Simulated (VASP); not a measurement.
Wanted: the native input for a VASP 6.6.1 run.

```
Task                   : single point
Functional             : PBE
Potentials or basis    : VASP PAW PBE potentials, release 64 (Nb_sv, C)
Cutoff                 : 520 eV
k mesh                 : 4 × 4 × 4
Occupations            : gaussian, width 0.1 eV
Spin                   : no spin polarisation
Dipole correction      : no
Further INCAR settings : ALGO = Normal; EDIFF = 1e-06; NBANDS = 16
```

The structure of NbC lies in POSCAR:

```
NbC
1.0
    0.0000000000      2.2540454612      2.2540454612
    2.2540454612      0.0000000000      2.2540454612
    2.2540454612      2.2540454612      0.0000000000
Nb C
1 1
Direct
    0.0000563431     -0.0000070983      0.0001428543
    0.4995655675      0.5000544662      0.4988947736
```

The input as run:

INCAR

```
SYSTEM = NbC
PREC     = Accurate       ! precision mode
ENCUT    = 520            ! plane-wave cutoff, eV
EDIFF    = 1E-6           ! SCF threshold, eV
ISMEAR   = 0              ! smearing method
SIGMA    = 0.1            ! smearing width, eV
LREAL    = .False.        ! projectors in reciprocal space
LASPH    = .True.         ! aspherical terms in the spheres
NELM     = 120            ! most SCF steps
ALGO     = Normal         ! electronic algorithm
ISIF     = 2              ! what is computed and relaxed
LWAVE    = .False.        ! write WAVECAR
LCHARG   = .False.        ! write CHGCAR
GGA      = PE             ! functional
NBANDS   = 16             ! bands
GGA_COMPAT= .False.
```

KPOINTS

```
regular mesh
0
Gamma
  4 4 4
  0 0 0
```

Potentials or basis: VASP PAW PBE potentials, release 64 (Nb_sv, C).

The run is started by

```console
$ cat potpaw_PBE.64/Nb_sv/POTCAR potpaw_PBE.64/C/POTCAR > POTCAR
$ mpirun -np 1 vasp_std > vasp.out
```

It gave:

```yaml
Pressure: -3.5 GPa
Largest_force: 0.032 eV/Å
Band_gap_on_the_k_mesh: zero (an odd number of electrons rules out a gap without spin polarisation)
```

Caveat: the k points lie up to 0.60 Å⁻¹ apart, too coarse for converged energies and pressures of a metal; an odd number of electrons without spin polarisation forces a metal; a magnetic or distorted state may lie lower.

Wall time 20 s on 1 thread of Intel Xeon 8259CL, on a shared host, peak memory 0.14 GiB.
